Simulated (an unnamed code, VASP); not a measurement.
**Two plane-wave programs on PbF2**

INCAR

```
ALGO = Normal
EDIFF = 1E-7
EDIFFG = -0.01
ENCUT = 600
GGA = PE
GGA_COMPAT = F
IBRION = 2
ISIF = 3
ISMEAR = -1
IVDW = 13
LASPH = T
LCHARG = F
LREAL = F
LWAVE = F
NELM = 120
NELMIN = 4
NSW = 60
PREC = Accurate
SIGMA = 0.05
```

File KPOINTS:

```
k-points
0
Gamma
  8 8 8
```

File POSCAR:

```
PbF2
1.0
    0.0000000000      2.9636600000      2.9636600000
    2.9636600000      0.0000000000      2.9636600000
    2.9636600000      2.9636600000      0.0000000000
Pb F
1 2
Direct
    0.0000000000      0.0000000000      0.0000000000
    0.7500000000      0.7500000000      0.7500000000
    0.2500000000      0.2500000000      0.2500000000
```

The input input.yaml:

```yaml
crystal:
  lattice:
    - [0.0, 2.96366, 2.96366]
    - [2.96366, 0.0, 2.96366]
    - [2.96366, 2.96366, 0.0]
  atoms:
    - { symbol: Pb, position: [0.0, 0.0, 0.0] }
    - { symbol: F, position: [0.75, 0.75, 0.75] }
    - { symbol: F, position: [0.25, 0.25, 0.25] }
hamiltonian:
  xc: pbe
  pseudopotentials: { kind: paw }
  dispersion: d4
kpoints:
  mp_grid: { grid: [8, 8, 8] }
scf:
  occupations: { method: fermi_dirac, width: 0.05 }
output:
  forces: true
  stress: true
relax:
  f_tol: 0.01
  max_steps: 40
  cell: { stress_tol: 0.05 }
```

Alike in both runs: task relaxation of cell and atoms; functional PBE; dispersion D4; k mesh 8 × 8 × 8; occupations fermi-dirac, width 0.05 eV; no spin polarisation.

```csv
,VASP,unnamed code
version,VASP 6.6.1,unnamed code
potentials or method,"VASP PAW PBE potentials, release 64 (Pb_d, F)",unnamed-code PAW
plane-wave cutoff (eV),600,420
valence electrons in the cell,28,28
```

```csv
,VASP,unnamed code,unnamed code less VASP
relaxed volume (Å³/atom),17.91,17.93,+0.017
relaxed length of the cell vector where the two differ most in proportion (Å),4.236,4.237,+0.0014
```

Neither program's run includes spin-orbit coupling. Noted on the unnamed code's run: the plane-wave basis is chosen anew once the cell has moved, so the energies of steps on either side of that aren't comparable.

Cost of the runs:

|  | VASP | unnamed code |
| --- | --- | --- |
| wall time | not given | 6 s |
| run on | 1 core | 2 threads |
| processor | Intel Xeon 6975P-C (Granite Rapids) | Intel Xeon Platinum 8375C (Ice Lake) |
| launch command | `mpirun -np 1 vasp_std > vasp.out` | `dft run input.yaml --threads 2 --pin off --max-ram 5632MiB --backend cpu --events-out ev --progress --plain --runs-dir out` |

Each time is that of a single run on a shared host, so it is rough. The unnamed code's time covers its whole relaxation, of 9 steps. The unnamed code was a development build.
